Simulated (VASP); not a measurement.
# Nd2ScCl2 (P-3m1) in VASP: further runs

The runs below take Nd2ScCl2 through single point, relaxation of cell and atoms, with PBE.

Program: VASP 6.6.1. These are calculated values, not measurements. Logs are shortened: lines on timing, memory, paths and dates and some standing lists are left out, and cuts for length are marked.

## (1) The cell of the first run

The structure is trigonal, space group P-3m1 (No. 164). Conventional cell: a = 4.788 Å, b = 4.788 Å, c = 7.477 Å, α = 90.00°, β = 90.00°, γ = 120.00°. Within 3.8 Å of Nd (site symmetry 3m) lie 4 Cl at 2.78 to 2.84 Å and 3 Sc at 3.69 Å and 3 Nd at 3.79 Å. Sc (site symmetry -3m) has 6 Cl at 3.53 Å and 6 Nd at 3.69 Å within 4.6 Å. Within 3.7 Å of Cl (site symmetry 3m) lie 4 Nd at 2.78 to 2.84 Å and 3 Sc at 3.53 Å.

The cell was built from a structure type or drawn by symmetry, and may not be a known phase.

## (2) Single point, PBE

Contents of INCAR:

```
SYSTEM = Nd2ScCl2
ALGO = Normal
EDIFF = 1E-6
ENCUT = 500
GGA = PE
GGA_COMPAT = .False.
ISIF = 2
ISMEAR = 0
LASPH = .True.
LCHARG = .True.
LELF = .True.
LMAXMIX = 6
LREAL = .False.
LVHAR = .True.
LWAVE = .False.
NBANDS = 32
NELM = 200
PREC = Accurate
SIGMA = 0.1
```

Contents of KPOINTS:

```
k-points
0
Gamma
  6 6 2
  0 0 0
```

Contents of POSCAR:

```
Nd2ScCl2
1.0
    4.7876269937      0.0000000000      0.0000000000
   -2.3938134969      4.1462066004      0.0000000000
    0.0000000000      0.0000000000      7.4767330011
Nd Sc Cl
2 1 2
Direct
    0.3333333333      0.6666666667      0.6730697133
    0.6666666667      0.3333333333      0.3269302867
    0.0000000000      0.0000000000      0.0000000000
    0.3333333333      0.6666666667      0.2931724802
    0.6666666667      0.3333333333      0.7068275198
```

Potentials or basis: VASP PAW PBE potentials, release 64 (Nd_3, Sc_sv, Cl), 4f in core.

The run is started by

```sh
cat potpaw_PBE.64/Nd_3/POTCAR potpaw_PBE.64/Sc_sv/POTCAR potpaw_PBE.64/Cl/POTCAR > POTCAR
mpirun -np 1 vasp_std > vasp.out
```

OUTCAR:

```text
SYSTEM = Nd2ScCl2
   EDIFF = 1E-6
   ENCUT = 500
   GGA = PE
   ISIF = 2
   ISMEAR = 0
   LASPH = .True.
   LREAL = .False.
   NELM = 200
   PREC = Accurate

 ion  position               nearest neighbor table
   1  0.333  0.667  0.673-   5 2.78   5 2.78   5 2.78   4 2.84   2 3.79   2 3.79   2 3.79
   2  0.667  0.333  0.327-   4 2.78   4 2.78   4 2.78   5 2.84   1 3.79   1 3.79   1 3.79
   3  0.000  0.000  0.000-
   4  0.333  0.667  0.293-   2 2.78   2 2.78   2 2.78   1 2.84
   5  0.667  0.333  0.707-   1 2.78   1 2.78   1 2.78   2 2.84

  LATTYP: Found a hexagonal cell.
 ALAT       =     4.7876269937
 C/A-ratio  =     1.5616782617

  Lattice vectors:

 A1 = (   4.7876269937,   0.0000000000,   0.0000000000)
 A2 = (  -2.3938134969,   4.1462066004,   0.0000000000)
 A3 = (   0.0000000000,   0.0000000000,   7.4767330011)

Analysis of symmetry for initial positions (statically):
=====================================================================
 Subroutine PRICEL returns:
 Original cell was already a primitive cell.

 Routine SETGRP: Setting up the symmetry group for a
 hexagonal supercell.

 Subroutine GETGRP returns: Found 12 space group operations
 (whereof 12 operations were pure point group operations)
 out of a pool of 24 trial point group operations.

The static configuration has the point symmetry D_3d.

Analysis of symmetry for dynamics (positions and initial velocities):
=====================================================================
 Subroutine PRICEL returns:
 Original cell was already a primitive cell.

 Routine SETGRP: Setting up the symmetry group for a
 hexagonal supercell.

 Subroutine GETGRP returns: Found 12 space group operations
 (whereof 12 operations were pure point group operations)
 out of a pool of 24 trial point group operations.

The dynamic configuration has the point symmetry D_3d.

 Subroutine INISYM returns: Found 12 space group operations
 (whereof 12 operations are pure point group operations),
 and found     1 'primitive' translations

----------------------------------------------------------------------------------------

                                     Primitive cell

  volume of cell :     148.4168

  direct lattice vectors                    reciprocal lattice vectors
     4.787626994  0.000000000  0.000000000     0.208871744  0.120592158  0.000000000
    -2.393813497  4.146206600  0.000000000     0.000000000  0.241184315  0.000000000
     0.000000000  0.000000000  7.476733001     0.000000000  0.000000000  0.133748256

  length of vectors
     4.787626994  4.787626994  7.476733001     0.241184315  0.241184315  0.133748256

  position of ions in fractional coordinates (direct lattice)
     0.333333333  0.666666667  0.673069713
     0.666666667  0.333333333  0.326930287
     0.000000000  0.000000000  0.000000000
     0.333333333  0.666666667  0.293172480
     0.666666667  0.333333333  0.706827520

  ion indices of the primitive-cell ions
   primitive index   ion index
                 1           1
                 2           2
                 3           3
                 4           4
                 5           5

----------------------------------------------------------------------------------------

 KPOINTS: k-points

Automatic generation of k-mesh.
 Grid dimensions read from file:
 generate k-points for:    6    6    2

 Generating k-lattice:

  Cartesian coordinates                     Fractional coordinates (reciprocal lattice)
     0.034811957  0.020098693  0.000000000     0.166666667  0.000000000  0.000000000
     0.000000000  0.040197386  0.000000000     0.000000000  0.166666667  0.000000000
     0.000000000  0.000000000  0.066874128     0.000000000  0.000000000  0.500000000

  Length of vectors
     0.040197386  0.040197386  0.066874128

  Shift w.r.t. Gamma in fractional coordinates (k-lattice)
     0.000000000  0.000000000  0.000000000

 Subroutine IBZKPT returns following result:
 ===========================================

 Found     14 irreducible k-points:

 Following reciprocal coordinates:
            Coordinates               Weight
  0.000000  0.000000  0.000000      1.000000
  0.166667 -0.000000  0.000000      6.000000
  0.333333 -0.000000  0.000000      6.000000
  0.500000  0.000000  0.000000      3.000000
  0.166667  0.166667  0.000000      6.000000
  0.333333  0.166667  0.000000     12.000000
  0.333333  0.333333  0.000000      2.000000
  0.000000  0.000000  0.500000      1.000000
  0.166667 -0.000000  0.500000      6.000000
  0.333333 -0.000000  0.500000      6.000000
  0.500000  0.000000  0.500000      3.000000
  0.166667  0.166667  0.500000      6.000000
  0.333333  0.166667  0.500000     12.000000
  0.333333  0.333333  0.500000      2.000000
   k-points           NKPTS =     14   k-points in BZ     NKDIM =     14   number of bands    NBANDS=     32
   number of dos      NEDOS =    301   number of ions     NIONS =      5
   total plane-waves  NPLWV =  72576
   dimension x,y,z NGX =    36 NGY =   36 NGZ =   56
   dimension x,y,z NGXF=    72 NGYF=   72 NGZF=  112
   ions per type =               2   1   2
   NGX,Y,Z   is equivalent  to a cutoff of  12.50, 12.50, 12.45 a.u.
   NGXF,Y,Z  is equivalent  to a cutoff of  25.00, 25.00, 24.90 a.u.
 SYSTEM =  Nd2ScCl2
   PREC   = accura    normal or accurate (medium, high low for compatibility)
   ISTART =      0    job   : 0-new  1-cont  2-samecut
   ICHARG =      2    charge: 1-file 2-atom 10-const
   ISPIN  =      1    spin polarized calculation?
   LNONCOLLINEAR =      F non collinear calculations
   LSORBIT =      F    spin-orbit coupling
   LASPH  =      T    aspherical Exc in radial PAW
   ENCUT  =  500.0 eV  36.75 Ry    6.06 a.u.   8.73  8.73 13.63*2*pi/ulx,y,z
   NELM   =    200;   NELMIN=  2; NELMDL= -5     # of ELM steps
   EDIFF  = 0.1E-05   stopping-criterion for ELM
   LREAL  =      F    real-space projection
   EDIFFG = 0.1E-04   stopping-criterion for IOM
   NSW    =      0    number of steps for IOM
   IBRION =     -1    ionic relax: 0-MD 1-quasi-New 2-CG
   NFREE  =      0    steps in history (QN), initial steepest desc. (CG)
   ISIF   =      2    stress and relaxation
   ISYM   =      2    0-nonsym 1-usesym 2-fastsym
   POTIM  = 0.5000    time-step for ionic-motion
   TEBEG  =    0.0;   TEEND  =   0.0 temperature during run
   PSTRESS=    0.0 pullay stress
   NELECT =      47.0000    total number of electrons
   NUPDOWN=      -1.0000    fix difference up-down
   EMIN   =  10.00;   EMAX   =-10.00  energy-range for DOS
   EFERMI =   0.00;   METHOD = LEGACY
   ISMEAR =     0;   SIGMA  =   0.10  broadening in eV -4-tet -1-fermi 0-gaus
   EFERMI_NEDOS =   21; number of points for ismear=-14 and -15
   IALGO  =     38    algorithm
   IMIX   =      4    mixing-type and parameters
     AMIX     =   0.40;   BMIX     =  1.00
     AMIX_MAG =   1.60;   BMIX_MAG =  1.00
  volume/ion in A,a.u.               =      29.68       200.31
  Fermi-wavevector in a.u.,A,eV,Ry     =   1.115869  2.108686 16.941469  1.245163
  Thomas-Fermi vector in A             =   2.252477
   LORBIT       =      0    0 simple, 1 ext, 2 COOP (PROOUT), +10 PAW based schemes
   GGA     = PE    functional components
   LHFCALC =     F    Hartree Fock is set to
   AEXX    =    0.0000 exact exchange contribution
   IVDW    =     0    specifies the selected vdW correction
   LEPSILON=     F    determine dielectric tensor
   LRPA    =     F    only Hartree local field effects (RPA)
 non-spin polarized calculation
 Gauss-broadening in eV      SIGMA  =   0.10
  energy-cutoff  :      500.00
  volume of cell :      148.42
 maximum number of plane-waves:      3784
 NGX is ok and might be reduce to    36
   NGX = 17   NGY = 17   NGZ = 27

 number of electron      46.9999994 magnetization

 Free energy of the ion-electron system (eV)
  ---------------------------------------------------
  ext. energy  EPLUGINS =         0.00000000
  ---------------------------------------------------
  free energy    TOTEN  =       -22.19107217 eV

  energy without entropy =      -22.15400598  energy(sigma->0) =      -22.17253908

 E-fermi :   3.9975     XC(G=0):  -9.1858

 val. band max:        3.9688613662   @ k =   0.5000   0.0000   0.5000
 cond. band min:       4.0001807690   @ k =   0.3333   0.1667   0.5000
 fundamental gap:      0.0313194027
 Fermi energy:         3.9974744902

 k-point     1 :       0.0000    0.0000    0.0000
  band No.  band energies     occupation
      1     -46.5066      2.00000
      2     -34.4667      2.00000
      3     -34.4176      2.00000
      4     -25.1236      2.00000
      5     -25.1236      2.00000
      6     -25.1041      2.00000
[... 24 lines left out ...]
     31       6.3337      0.00000
     32       6.3337      0.00000

 k-point     2 :       0.1667   -0.0000    0.0000
  band No.  band energies     occupation
      1     -46.5065      2.00000
      2     -34.4627      2.00000
      3     -34.4194      2.00000
      4     -25.1245      2.00000
      5     -25.1239      2.00000
      6     -25.1040      2.00000
[... 24 lines left out ...]
     31       6.1970      0.00000
     32       6.6062      0.00000

 k-point     3 :       0.3333   -0.0000    0.0000
  band No.  band energies     occupation
      1     -46.5065      2.00000
      2     -34.4530      2.00000
      3     -34.4246      2.00000
      4     -25.1263      2.00000
      5     -25.1244      2.00000
      6     -25.1039      2.00000
[... 24 lines left out ...]
     31       6.0581      0.00000
     32       6.4318      0.00000

 k-point     4 :       0.5000    0.0000    0.0000
  band No.  band energies     occupation
      1     -46.5064      2.00000
      2     -34.4459      2.00000
      3     -34.4295      2.00000
      4     -25.1273      2.00000
      5     -25.1246      2.00000
      6     -25.1038      2.00000
[... 304 lines left out ...]
     31       6.1467      0.00000
     32       6.2576      0.00000

 k-point    13 :       0.3333    0.1667    0.5000
  band No.  band energies     occupation
      1     -46.5064      2.00000
      2     -34.4458      2.00000
      3     -34.4295      2.00000
      4     -25.1268      2.00000
      5     -25.1251      2.00000
      6     -25.1038      2.00000
[... 24 lines left out ...]
     31       5.9817      0.00000
     32       6.5610      0.00000

 k-point    14 :       0.3333    0.3333    0.5000
  band No.  band energies     occupation
      1     -46.5064      2.00000
      2     -34.4371      2.00000
      3     -34.4371      2.00000
      4     -25.1262      2.00000
      5     -25.1262      2.00000
      6     -25.1037      2.00000
[... 24 lines left out ...]
     31       6.4490      0.00000
     32       6.4570      0.00000

------------------------ aborting loop because EDIFF is reached ----------------------------------------

  FORCE on cell =-STRESS in cart. coord.  units (eV):
  Direction    XX          YY          ZZ          XY          YZ          ZX
  --------------------------------------------------------------------------------------
  -------------------------------------------------------------------------------------
  Total       -0.0551728     -0.0551728      0.2098602      0.0000000      0.0000000      0.0000000
  in kB       -0.5955967     -0.5955967      2.2654665      0.0000000      0.0000000      0.0000000
  external PRESSURE =       0.3580910 kB  Pullay stress =       0.0000000 kB

 VOLUME and BASIS-vectors are now :
 -----------------------------------------------------------------------------
  energy-cutoff  :      500.00
  volume of cell :      148.42
      direct lattice vectors                 reciprocal lattice vectors
     4.787626994  0.000000000  0.000000000     0.208871744  0.120592158  0.000000000
    -2.393813497  4.146206600  0.000000000     0.000000000  0.241184315  0.000000000
     0.000000000  0.000000000  7.476733001     0.000000000  0.000000000  0.133748256

 POSITION                                       TOTAL-FORCE (eV/Angst)
 -----------------------------------------------------------------------------------
     -0.00000      2.76414      5.03236         0.000000     -0.000000      0.036642
      2.39381      1.38207      2.44437        -0.000000      0.000000     -0.036642
      0.00000      0.00000      0.00000         0.000000      0.000000      0.000000
     -0.00000      2.76414      2.19197        -0.000000     -0.000000     -0.025150
      2.39381      1.38207      5.28476        -0.000000      0.000000      0.025150
 -----------------------------------------------------------------------------------
    total drift:                                0.000000     -0.000000     -0.000000

  FREE ENERGIE OF THE ION-ELECTRON SYSTEM (eV)
  ---------------------------------------------------
  free  energy   TOTEN  =       -22.1910721714 eV

  energy  without entropy=      -22.1540059811  energy(sigma->0) =      -22.17253908
```

Run time: 40 s. Hardware: 1 thread of AMD EPYC 9R45 (Zen 5), shared host; peak memory 0.25 GiB.

Results:

```
Free energy            : -22.1911 eV
Pressure               : 0.0 GPa
Largest force          : 0.037 eV/Å
Band gap on the k mesh : zero (an odd number of electrons rules out a gap without spin polarisation)
```

Forces in eV/Å, atoms in the order of the input:
```
Nd   0.000  0.000  0.037
Nd   0.000  0.000 -0.037
Sc   0.000  0.000  0.000
Cl   0.000  0.000 -0.025
Cl   0.000  0.000  0.025
```

Caveat: the k points lie up to 0.42 Å⁻¹ apart, too coarse for converged energies and pressures of a metal; spin-orbit coupling is left out, which moves the levels of the heavy elements; the 4f electrons are frozen in the core, so they carry no moment and show no levels; an odd number of electrons without spin polarisation forces a metal; a magnetic or distorted state may lie lower; the run has no spin polarisation. Spin polarisation is off, so any magnetic state and its effect on volume and gap are missing.

## (3) Single point, PBE

This run uses another cell than the first one, of 29.46 Å³/atom.

Contents of INCAR:

```
ALGO = Normal
EDIFF = 1E-6
ENCUT = 500
GGA = PE
GGA_COMPAT = F
ISIF = 2
ISMEAR = 0
LASPH = T
LCHARG = F
LMAXMIX = 6
LREAL = F
LWAVE = F
NBANDS = 32
NELM = 200
PREC = Accurate
SIGMA = 0.1
```

Contents of KPOINTS:

```
k-points
0
Gamma
  6 6 4
```

Contents of POSCAR:

```
Nd2ScCl2
1.0
    4.7605567842      0.0000000000      0.0000000000
   -2.3802783921      4.1227631113      0.0000000000
    0.0000000000      0.0000000000      7.5053614728
Nd Sc Cl
2 1 2
Direct
    0.3333333333      0.6666666667      0.6701672290
    0.6666666667      0.3333333333      0.3298327710
    0.0000000000      0.0000000000      0.0000000000
    0.3333333333      0.6666666667      0.2882267674
    0.6666666667      0.3333333333      0.7117732326
```

Potentials or basis: VASP PAW PBE potentials, release 64 (Nd_3, Sc_sv, Cl), 4f in core.

The run is started by

```sh
cat potpaw_PBE.64/Nd_3/POTCAR potpaw_PBE.64/Sc_sv/POTCAR potpaw_PBE.64/Cl/POTCAR > POTCAR
mpirun -np 1 vasp_std > vasp.out
```

It took 66 s on 1 thread of AMD EPYC 9R45 (Zen 5), shared host; peak memory 0.28 GiB.

Results (log left out):

```
Free energy            : -22.1419 eV
Pressure               : 0.0 GPa
Largest force          : 0.023 eV/Å
Band gap on the k mesh : zero (an odd number of electrons rules out a gap without spin polarisation)
```

Forces in eV/Å, atoms in the order of the input:
```
Nd   0.000  0.000 -0.023
Nd   0.000  0.000  0.023
Sc   0.000  0.000  0.000
Cl   0.000  0.000  0.022
Cl   0.000  0.000 -0.022
```

Stress tensor (GPa, compression positive):
```
 0.07  0.00  0.00
 0.00  0.07  0.00
 0.00  0.00 -0.10
```

Levels at points of the mesh, in eV from the Fermi level:
```tsv
k point	band 22	band 23	band 24	band 25	band 26	band 27
(0.00, 0.00, 0.00)	-0.47	-0.35	-0.35	0.93	1.12	1.12
(0.50, 0.00, 0.00)	-0.59	-0.26	-0.05	0.18	0.53	0.86
(0.00, 0.00, 0.50)	-0.61	0.18	0.26	0.26	0.54	0.54
(0.50, 0.00, 0.50)	-0.41	-0.32	-0.04	0.38	0.87	1.04
```

Caveat: spin-orbit coupling is left out, which moves the levels of the heavy elements; the 4f electrons are frozen in the core, so they carry no moment and show no levels; an odd number of electrons without spin polarisation forces a metal; a magnetic or distorted state may lie lower; the run has no spin polarisation. Spin polarisation is off, so any magnetic state and its effect on volume and gap are missing.

## (4) Relaxation of cell and atoms, PBE

This run uses another cell than the first one, of 28.80 Å³/atom.

Contents of INCAR:

```
SYSTEM = Nd2ScCl2
PREC = Accurate ; ENCUT = 500
EDIFF = 1E-7 ; ISMEAR = 0
SIGMA = 0.1 ; LREAL = .False.
LASPH = .True. ; NELM = 200
ALGO = Normal ; ISIF = 3
LWAVE = .False. ; LCHARG = .False.
GGA = PE ; IBRION = 2
NSW = 90 ; EDIFFG = -0.04
GGA_COMPAT = .False. ; NELMIN = 4
LMAXMIX = 6
```

Contents of KPOINTS:

```
regular mesh
0
Gamma
  6 6 2
  0 0 0
```

Contents of POSCAR:

```
Nd2ScCl2
1.0
    4.6093740200      0.0000000000      0.0000000000
   -2.3046870100      3.9918350000      0.0000000000
    0.0000000000      0.0000000000      7.8258138300
Nd Sc Cl
2 1 2
Direct
    0.3333333300      0.6666666700      0.6200000000
    0.6666666700      0.3333333300      0.3800000000
    0.0000000000      0.0000000000      0.0000000000
    0.3333333300      0.6666666700      0.2599999900
    0.6666666700      0.3333333300      0.7400000100
```

The run is started by

```sh
cat potpaw_PBE.64/Nd_3/POTCAR potpaw_PBE.64/Sc_sv/POTCAR potpaw_PBE.64/Cl/POTCAR > POTCAR
mpirun -np 1 vasp_std > vasp.out
```

Wall time 9.7 min (1 thread of AMD EPYC 9R45 (Zen 5), shared host); peak memory 0.29 GiB.

The run converged. Its results:

| Item | Value |
| --- | --- |
| Free energy | -22.1894 eV |
| Relaxed volume | 29.83 Å³/atom |
| Relaxed cell | a = 4.782 Å, b = 4.782 Å, c = 7.530 Å, α = 90.00°, β = 90.00°, γ = 120.00° |
| Space group after relaxing (to 0.1 Å) | P-3m1 (No. 164) |
| Energy gained by relaxing | 180.0 meV/atom |
| Ionic steps | 19 |
| Pressure after relaxing | 0.0 GPa |
| Largest force after relaxing | 0.037 eV/Å |
| Band gap on the k mesh | zero (an odd number of electrons rules out a gap without spin polarisation) |

Forces in eV/Å, atoms in the order of the input:
```
Nd   0.000  0.000  0.020
Nd   0.000  0.000 -0.020
Sc   0.000  0.000  0.000
Cl   0.000  0.000 -0.037
Cl   0.000  0.000  0.037
```

Step by step:
```tsv
step	energy change (eV)	largest force (eV/Å)	pressure (GPa)	volume (Å³)
1	0.0000	2.1538	0.73	143.99
2	-0.3513	1.2799	-0.64	146.74
3	-0.5573	0.6000	-1.43	150.15
4	-0.5506	0.3497	-2.08	157.13
5	-0.6116	0.4485	-1.87	153.73
6	-0.6906	0.3282	0.89	143.27
7	-0.6924	0.3458	0.48	144.60
8	-0.7782	0.3993	0.46	143.06
9	-0.7081	0.6055	2.66	137.43
10	-0.8304	0.3097	0.66	141.49
11	-0.8388	0.0870	1.16	140.00
12	-0.8418	0.1733	0.97	140.49
13	-0.8522	0.2538	-0.78	146.92
14	-0.8565	0.2282	-0.19	144.61
15	-0.8695	0.1870	-0.16	145.37
16	-0.8942	0.0893	-0.05	147.63
17	-0.8961	0.1320	0.02	148.65
18	-0.8926	0.1098	-0.01	149.83
19	-0.9000	0.0370	-0.02	149.15
```

Final structure:
```
Nd Sc Cl
1.0
     4.78245    0.00000    0.00000
    -2.39123    4.14172    0.00000
     0.00000    0.00000    7.53014
Nd Sc Cl
2 1 2
Direct
  0.33333 0.66667 0.67298
  0.66667 0.33333 0.32702
  0.00000 0.00000 0.00000
  0.33333 0.66667 0.29505
  0.66667 0.33333 0.70495
```

Levels at points of the mesh, in eV from the Fermi level:
| k point | band 22 | band 23 | band 24 | band 25 | band 26 | band 27 |
| --- | --- | --- | --- | --- | --- | --- |
| (0.00, 0.00, 0.00) | -0.54 | -0.33 | -0.33 | 0.86 | 1.06 | 1.06 |
| (0.50, 0.00, 0.00) | -0.58 | -0.29 | -0.08 | 0.23 | 0.47 | 0.78 |
| (0.00, 0.00, 0.50) | -0.65 | 0.13 | 0.25 | 0.25 | 0.58 | 0.58 |
| (0.50, 0.00, 0.50) | -0.44 | -0.33 | -0.04 | 0.36 | 0.80 | 0.97 |

Caveat: the k points lie up to 0.42 Å⁻¹ apart in the final cell, too coarse for converged energies and pressures of a metal; spin-orbit coupling is left out, which moves the levels of the heavy elements; the 4f electrons are frozen in the core, so they carry no moment and show no levels; an odd number of electrons without spin polarisation forces a metal; a magnetic or distorted state may lie lower; the run has no spin polarisation.

(Continued in part 2 of 2.)
